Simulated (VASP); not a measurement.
# MgO2 (I4/mcm) in VASP: a series of runs, part 2 of 2

VASP 6.6.1. Earlier steps stand in the parts before.

## (5) Single point, PBE (8.13 Å³/atom)

This run uses another cell than the first one, of 8.13 Å³/atom.

The input, INCAR:

```
SYSTEM = MgO2
ALGO     = Normal         ! electronic algorithm
EDIFF    = 1E-6           ! SCF threshold, eV
ENCUT    = 750            ! plane-wave cutoff, eV
GGA      = PE             ! functional
GGA_COMPAT= .False.      
ISIF     = 2              ! what is computed and relaxed
ISMEAR   = 0              ! smearing method
LASPH    = .True.         ! aspherical terms in the spheres
LCHARG   = .False.        ! write CHGCAR
LREAL    = .False.        ! projectors in reciprocal space
LWAVE    = .False.        ! write WAVECAR
NBANDS   = 31             ! bands
NELM     = 120            ! most SCF steps
PREC     = Accurate       ! precision mode
SIGMA    = 0.02           ! smearing width, eV
```

The input, KPOINTS:

```
k-points
0
Gamma
  8 8 8
  0 0 0
```

The input, POSCAR:

```
MgO2
1.0
   -2.1539550839      2.1539550839      2.6296198852
    2.1539550839     -2.1539550839      2.6296198852
    2.1539550839      2.1539550839     -2.6296198852
Mg O
2 4
Direct
    0.2500000000      0.2500000000      0.0000000000
    0.7500000000      0.7500000000      0.0000000000
    0.1212442337      0.6212442337      0.7424884673
    0.6212442337      0.8787557663      0.5000000000
    0.8787557663      0.3787557663      0.2575115327
    0.3787557663      0.1212442337      0.5000000000
```

Potentials or basis: VASP PAW PBE potentials, release 64 (Mg_sv, O).

Run with:

```bash
> cat potpaw_PBE.64/Mg_sv/POTCAR potpaw_PBE.64/O/POTCAR > POTCAR
> mpirun -np 1 vasp_std > vasp.out
```

OUTCAR:

```text
SYSTEM = MgO2
   EDIFF = 1E-6
   ENCUT = 750
   GGA = PE
   ISIF = 2
   ISMEAR = 0
   LASPH = .True.
   LREAL = .False.
   NELM = 120
   PREC = Accurate

 ion  position               nearest neighbor table
   1  0.250  0.250  0.000-
   2  0.750  0.750  0.000-
   3  0.121  0.621  0.742-   5 1.48
   4  0.621  0.879  0.500-   6 1.48
   5  0.879  0.379  0.258-   3 1.48
   6  0.379  0.121  0.500-   4 1.48

  LATTYP: Found a body centered tetragonal cell.
[... 1022 lines left out ...]
  --------------------------------------------------------------------------------------
  -------------------------------------------------------------------------------------
  Total        4.9197341      4.9197341      4.7005439      0.0000000      0.0000000      0.0000000
  in kB      161.5198730    161.5198730    154.3236340      0.0000000      0.0000000      0.0000000
  external PRESSURE =     159.1211267 kB  Pullay stress =       0.0000000 kB

 VOLUME and BASIS-vectors are now :
 -----------------------------------------------------------------------------
  energy-cutoff  :      750.00
  volume of cell :       48.80
      direct lattice vectors                 reciprocal lattice vectors
    -2.153955084  2.153955084  2.629619885     0.000000000  0.232131117  0.190141550
     2.153955084 -2.153955084  2.629619885     0.232131117  0.000000000  0.190141550
     2.153955084  2.153955084 -2.629619885     0.232131117  0.232131117  0.000000000

 POSITION                                       TOTAL-FORCE (eV/Angst)
 -----------------------------------------------------------------------------------
      0.00000      0.00000      1.31481         0.000000      0.000000      0.000000
      0.00000      0.00000      3.94443        -0.000000      0.000000      0.000000
      2.67626      0.52231      0.00000         0.087882      0.087882     -0.000000
      1.63165      0.52231      2.62962        -0.087882      0.087882      0.000000
     -0.52231      1.63165      2.62962        -0.087882     -0.087882      0.000000
      0.52231      1.63165      0.00000         0.087882     -0.087882      0.000000
 -----------------------------------------------------------------------------------
    total drift:                                0.000000     -0.000000      0.000000

  FREE ENERGIE OF THE ION-ELECTRON SYSTEM (eV)
  ---------------------------------------------------
  free  energy   TOTEN  =       -31.5338632583 eV

  energy  without entropy=      -31.5338632583  energy(sigma->0) =      -31.53386326
```

OSZICAR:

```text
N       E                     dE             d eps       ncg     rms          rms(c)
DAV:   1     0.559218881227E+03    0.55922E+03   -0.34461E+04  3690   0.214E+03
DAV:   2     0.115459169609E+02   -0.54767E+03   -0.53027E+03  4218   0.586E+02
DAV:   3    -0.304108085454E+02   -0.41957E+02   -0.41400E+02  5474   0.137E+02
DAV:   4    -0.338635309476E+02   -0.34527E+01   -0.34206E+01  4881   0.332E+01
DAV:   5    -0.340434861204E+02   -0.17996E+00   -0.17994E+00  4433   0.482E+00    0.132E+01
DAV:   6    -0.317962964105E+02    0.22472E+01   -0.36965E+00  4415   0.125E+01    0.598E+00
DAV:   7    -0.315554070057E+02    0.24089E+00   -0.65855E-01  4766   0.510E+00    0.241E+00
DAV:   8    -0.315343245005E+02    0.21083E-01   -0.12522E-01  4107   0.242E+00    0.341E-01
DAV:   9    -0.315345066619E+02   -0.18216E-03   -0.21032E-02  4914   0.888E-01    0.251E-01
DAV:  10    -0.315337988771E+02    0.70778E-03   -0.30909E-03  4169   0.390E-01    0.571E-02
DAV:  11    -0.315338609987E+02   -0.62122E-04   -0.10031E-04  4453   0.808E-02    0.140E-02
DAV:  12    -0.315338631254E+02   -0.21267E-05   -0.36825E-06  3966   0.154E-02    0.391E-03
DAV:  13    -0.315338632583E+02   -0.13292E-06   -0.83891E-07  2739   0.654E-03
   1 F= -.31533863E+02 E0= -.31533863E+02  d E =-.530814E-33
```

It took 2.4 min on 1 thread of Intel Xeon Platinum 8259CL at 2.50GHz (Skylake/Cascade Lake), shared host; peak memory 0.27 GiB.

Results:

- Free energy: -31.5339 eV
- Pressure: 15.9 GPa
- Largest force: 0.124 eV/Å
- Band gap on the k mesh: 2.96 eV (least direct gap 3.83 eV)

Forces on the atoms (eV/Å):
```
Mg   0.000  0.000  0.000
Mg   0.000  0.000  0.000
O    0.088  0.088  0.000
O   -0.088  0.088  0.000
O   -0.088 -0.088  0.000
O    0.088 -0.088  0.000
```

Caveat: the cell stands under pressure. A k mesh can miss the band edges.

## (6) Relaxation of cell and atoms, PBE

This run uses another cell than the first one, of 8.94 Å³/atom.

The input, INCAR:

```
SYSTEM = MgO2
ALGO = Normal
EDIFF = 1E-7
EDIFFG = -0.005
ENCUT = 750
GGA = PE
GGA_COMPAT = .FALSE.
IBRION = 2
ISIF = 3
ISMEAR = 0
LASPH = .TRUE.
LCHARG = .FALSE.
LREAL = .FALSE.
LWAVE = .FALSE.
NELM = 120
NELMIN = 4
NSW = 100
PREC = Accurate
SIGMA = 0.02
```

The input, KPOINTS:

```
k-points
0
G
  8 8 8
  0 0 0
```

The input, POSCAR:

```
MgO2
1.0
   -2.2157153396      2.2157153396      2.7308077138
    2.2157153396     -2.2157153396      2.7308077138
    2.2157153396      2.2157153396     -2.7308077138
Mg O
2 4
Direct
    0.2500000000      0.2500000000      0.0000000000
    0.7500000000      0.7500000000      0.0000000000
    0.1195632114      0.6195632114      0.7391264228
    0.6195632114      0.8804367886      0.5000000000
    0.8804367886      0.3804367886      0.2608735772
    0.3804367886      0.1195632114      0.5000000000
```

Potentials or basis: VASP PAW PBE potentials, release 64 (Mg_sv, O).

Run with:

```bash
> cat potpaw_PBE.64/Mg_sv/POTCAR potpaw_PBE.64/O/POTCAR > POTCAR
> mpirun -np 1 vasp_std > vasp.out
```

OUTCAR:

```text
SYSTEM = MgO2
   EDIFF = 1E-7
   EDIFFG = -0.005
   ENCUT = 750
   GGA = PE
   IBRION = 2
   ISIF = 3
   ISMEAR = 0
   LASPH = .TRUE.
   LREAL = .FALSE.
   NELM = 120
   NELMIN = 4
   NSW = 100
   PREC = Accurate

 ion  position               nearest neighbor table
   1  0.250  0.250  0.000-
   2  0.750  0.750  0.000-
   3  0.120  0.620  0.739-   5 1.50
   4  0.620  0.880  0.500-   6 1.50
   5  0.880  0.380  0.261-   3 1.50
   6  0.380  0.120  0.500-   4 1.50

  LATTYP: Found a body centered tetragonal cell.
 ALAT       =     4.4314306792
 C/A-ratio  =     1.2324722698

  Lattice vectors:

 A1 = (  -2.2157153396,   2.2157153396,   2.7308077138)
 A2 = (   2.2157153396,  -2.2157153396,   2.7308077138)
 A3 = (   2.2157153396,   2.2157153396,  -2.7308077138)

Analysis of symmetry for initial positions (statically):
=====================================================================
 Subroutine PRICEL returns:
 Original cell was already a primitive cell.

 Routine SETGRP: Setting up the symmetry group for a
 body centered tetragonal supercell.

 Subroutine GETGRP returns: Found 16 space group operations
 (whereof  8 operations were pure point group operations)
 out of a pool of 16 trial point group operations.

The static configuration has the point symmetry C_4h.
 The point group associated with its full space group is D_4h.

Analysis of symmetry for dynamics (positions and initial velocities):
=====================================================================
 Subroutine PRICEL returns:
 Original cell was already a primitive cell.

 Routine SETGRP: Setting up the symmetry group for a
 body centered tetragonal supercell.

 Subroutine GETGRP returns: Found 16 space group operations
 (whereof  8 operations were pure point group operations)
 out of a pool of 16 trial point group operations.
[... 129 lines left out ...]
     AMIX     =   0.40;   BMIX     =  1.00
     AMIX_MAG =   1.60;   BMIX_MAG =  1.00
  volume/ion in A,a.u.               =       8.94        60.31
  Fermi-wavevector in a.u.,A,eV,Ry     =   1.532614  2.896220 31.958790  2.348905
  Thomas-Fermi vector in A             =   2.639795
   LORBIT       =      0    0 simple, 1 ext, 2 COOP (PROOUT), +10 PAW based schemes
   GGA     = PE    functional components
   LHFCALC =     F    Hartree Fock is set to
   AEXX    =    0.0000 exact exchange contribution
   IVDW    =     0    specifies the selected vdW correction
   LEPSILON=     F    determine dielectric tensor
   LRPA    =     F    only Hartree local field effects (RPA)
 conjugate gradient relaxation of ions
 non-spin polarized calculation
 Gauss-broadening in eV      SIGMA  =   0.02
  energy-cutoff  :      750.00
  volume of cell :       53.63
 maximum number of plane-waves:      2517
 NGX is ok and might be reduce to    40
   NGX = 19   NGY = 19   NGZ = 19

--------------------------------------- Ionic step        1  -------------------------------------------

 number of electron      44.0000002 magnetization

 Free energy of the ion-electron system (eV)
  ---------------------------------------------------
  ext. energy  EPLUGINS =         0.00000000
  ---------------------------------------------------
  free energy    TOTEN  =       -31.77330450 eV

  energy without entropy =      -31.77330450  energy(sigma->0) =      -31.77330450

------------------------ aborting loop because EDIFF is reached ----------------------------------------

  FORCE on cell =-STRESS in cart. coord.  units (eV):
  Direction    XX          YY          ZZ          XY          YZ          ZX
  --------------------------------------------------------------------------------------
  -------------------------------------------------------------------------------------
  Total       -0.0149927     -0.0149927     -0.1558841      0.0000000      0.0000000      0.0000000
  in kB       -0.4479302     -0.4479302     -4.6572920      0.0000000      0.0000000      0.0000000
  external PRESSURE =      -1.8510508 kB  Pullay stress =       0.0000000 kB
[... 107 lines left out ...]
--------------------------------------- Ionic step        4  -------------------------------------------

 number of electron      44.0000002 magnetization

 Free energy of the ion-electron system (eV)
  ---------------------------------------------------
  ext. energy  EPLUGINS =         0.00000000
  ---------------------------------------------------
  free energy    TOTEN  =       -31.77439510 eV

  energy without entropy =      -31.77439510  energy(sigma->0) =      -31.77439510

 E-fermi :   4.8169     XC(G=0): -11.4209

 val. band max:        4.6146487281   @ k =   0.5000   0.5000   0.5000
 cond. band min:       7.2792295913   @ k =  -0.2500   0.2500   0.2500
 fundamental gap:      2.6645808631
 Fermi energy:         4.8169061609

 k-point     1 :       0.0000    0.0000    0.0000
  band No.  band energies     occupation
      1     -70.0985      2.00000
      2     -70.0876      2.00000
      3     -36.9220      2.00000
      4     -36.8524      2.00000
      5     -36.8524      2.00000
      6     -36.8432      2.00000
[... 685 lines left out ...]
     25      12.2984      0.00000
     26      12.2984      0.00000

 [... further k-points ...]
[... 5 lines left out ...]
  --------------------------------------------------------------------------------------
  -------------------------------------------------------------------------------------
  Total        0.0245995      0.0245995      0.0044526      0.0000000      0.0000000      0.0000000
  in kB        0.7372931      0.7372931      0.1334537      0.0000000      0.0000000      0.0000000
  external PRESSURE =       0.5360133 kB  Pullay stress =       0.0000000 kB
[... 21 lines left out ...]
  FREE ENERGIE OF THE ION-ELECTRON SYSTEM (eV)
  ---------------------------------------------------
  free  energy   TOTEN  =       -31.7743950955 eV

  energy  without entropy=      -31.7743950955  energy(sigma->0) =      -31.77439510

 reached required accuracy - stopping structural energy minimisation
```

OSZICAR:

```text
N       E                     dE             d eps       ncg     rms          rms(c)
DAV:   1     0.563934443204E+03    0.56393E+03   -0.35159E+04  3100   0.250E+03
DAV:   2     0.952244224344E+01   -0.55441E+03   -0.54607E+03  3748   0.650E+02
DAV:   3    -0.302943514033E+02   -0.39817E+02   -0.39684E+02  4614   0.148E+02
[... 36 lines left out ...]
DAV:   4    -0.317743895853E+02    0.40426E-05   -0.12372E-04  4044   0.613E-02    0.113E-02
DAV:   5    -0.317743945691E+02   -0.49837E-05   -0.24091E-05  3952   0.348E-02    0.820E-03
DAV:   6    -0.317743949195E+02   -0.35047E-06   -0.28484E-06  3506   0.161E-02    0.286E-03
DAV:   7    -0.317743950701E+02   -0.15058E-06   -0.21049E-07  2500   0.397E-03    0.593E-04
DAV:   8    -0.317743950955E+02   -0.25409E-07   -0.42921E-08  1864   0.202E-03
   4 F= -.31774395E+02 E0= -.31774395E+02  d E =-.116850E-03
```

CONTCAR:

```text
MgO2
   1.00000000000000
    -2.2133277586832389    2.2133277586832389    2.7280086979526015
     2.2133277586832389   -2.2133277586832389    2.7280086979526015
     2.2133277586832389    2.2133277586832389   -2.7280086979526015
  Mg              O
     2     4
Direct
     0.2500000000000000    0.2500000000000000    1.0000000000000000
     0.7500000000000000    0.7500000000000000    1.0000000000000000
     0.1201674606609072    0.6201674606609071    0.7403349213218144
     0.6201674606609071    0.8798325393390929    0.5000000000000000
     0.8798325393390929    0.3798325393390928    0.2596650786781856
     0.3798325393390928    0.1201674606609072    0.5000000000000000

  0.00000000E+00  0.00000000E+00  0.00000000E+00
  0.00000000E+00  0.00000000E+00  0.00000000E+00
  0.00000000E+00  0.00000000E+00  0.00000000E+00
  0.00000000E+00  0.00000000E+00  0.00000000E+00
  0.00000000E+00  0.00000000E+00  0.00000000E+00
  0.00000000E+00  0.00000000E+00  0.00000000E+00
```

Run time: 4 min. Hardware: 1 thread of Intel Xeon 6975P-C (Granite Rapids), shared host; peak memory 0.31 GiB.

Results:

```
Free energy                           : -31.7744 eV
Relaxed volume                        : 8.91 Å³/atom
Relaxed cell                          : a = 4.152 Å, b = 4.152 Å, c = 4.152 Å, α = 115.57°, β = 115.57°, γ = 97.85°
Space group after relaxing (to 0.1 Å) : I4/mcm (No. 140)
Energy gained by relaxing             : 0.2 meV/atom
Ionic steps                           : 4
Pressure after relaxing               : 0.1 GPa
Band gap on the k mesh                : 2.66 eV (least direct gap 3.53 eV)
```

Step by step:
```tsv
step	energy change (eV)	largest force (eV/Å)	pressure (GPa)	volume (Å³)
1	0.0000	0.1358	-0.19	53.63
2	-0.0002	0.1261	-0.43	53.55
3	-0.0010	0.0033	-0.31	53.58
4	-0.0011	0.0003	0.05	53.46
```

Final structure:
```
Mg O
1.0
    -2.21333    2.21333    2.72801
     2.21333   -2.21333    2.72801
     2.21333    2.21333   -2.72801
Mg O
2 4
Direct
  0.25000 0.25000 0.00000
  0.75000 0.75000 0.00000
  0.12017 0.62017 0.74033
  0.62017 0.87983 0.50000
  0.87983 0.37983 0.25967
  0.37983 0.12017 0.50000
```

## (7) The runs side by side

| task | cell | k mesh | smearing | gap on the mesh (eV) | pressure (GPa) | largest force (eV/Å) |
| --- | --- | --- | --- | --- | --- | --- |
| single point | a = 4.113 Å, angles 115.5, 115.5, 98.0°, 6 atoms, atomic positions A | 8 × 8 × 8 | gaussian 0.02 eV | 2.78 | 4.3 | 0.12 |
| single point | a = 4.157 Å, angles 115.6, 115.6, 97.8°, 6 atoms, atomic positions A | 8 × 8 × 8 | gaussian 0.02 eV | 2.70 | -0.2 | 0.11 |
| single point | a = 4.087 Å, angles 113.7, 113.7, 101.4°, 6 atoms, atomic positions B | 6 × 6 × 6 | gaussian 0.1 eV | 3.26 | 5.3 | 1.09 |
| single point | a = 4.024 Å, angles 115.3, 115.3, 98.4°, 6 atoms, atomic positions A | 8 × 8 × 8 | gaussian 0.02 eV | 2.96 | 15.9 | 0.12 |
| relaxation of cell and atoms | relaxed from a = 4.156 Å, angles 115.6, 115.6, 97.9°, 6 atoms, atomic positions A | 8 × 8 × 8 | gaussian 0.02 eV | 2.66 | 0.1 | - |

Alike in all rows: level PBE; potentials or basis VASP PAW PBE potentials, release 64 (Mg_sv, O); no spin polarisation; cutoff (eV) 750.

Caveats: the cell stands under pressure (at least some runs); forces of over 1 eV/Å act on the atoms, so gaps and moduli don't describe the material at rest (at least some runs).

Total energies depend on the potentials used, so only differences within one code and one set of settings carry meaning.
